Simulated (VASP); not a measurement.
## C: single point with PBE+D3(BJ)

System: C, a slab with vacuum.

```
C
1.0
     2.45623    0.00000    0.00000
    -1.22811    2.12716    0.00000
     0.00000    0.00000   18.00016
C
2
Direct
  0.00000 0.00000 0.50000
  0.33333 0.66667 0.50000
```

```json
{
 "Program": "VASP 6.6.1",
 "Task": "single point",
 "Functional": "PBE",
 "Dispersion": "D3(BJ)",
 "Potentials or basis": "VASP PAW PBE potentials, release 64 (C)",
 "Cutoff": "520 eV",
 "k mesh": "15 × 15 × 1",
 "Occupations": "gaussian, width 0.05 eV",
 "Spin": "no spin polarisation",
 "Dipole correction": "yes",
 "Further INCAR settings": "ALGO = Normal; EDIFF = 1e-06; NBANDS = 11; NELMDL = -8"
}
```

| Quantity | Value |
| --- | --- |
| Band gap on the k mesh | zero (filled and empty bands touch) |
| Dispersion energy per atom | -0.089 eV |

Forces in eV/Å, atoms in the order of the input:
```
C    0.000  0.000 -0.003
C    0.000  0.000  0.003
```

Levels at points of the mesh, in eV from the Fermi level:
| k point | band 2 | band 3 | band 4 | band 5 | band 6 | band 7 |
| --- | --- | --- | --- | --- | --- | --- |
| (0.00, 0.00, 0.00) | -7.70 | -3.04 | -3.04 | 3.22 | 4.05 | 4.46 |

Run time: 38 s on 1 thread of Intel Xeon 8481C (shared host), peak memory 0.2 GiB.
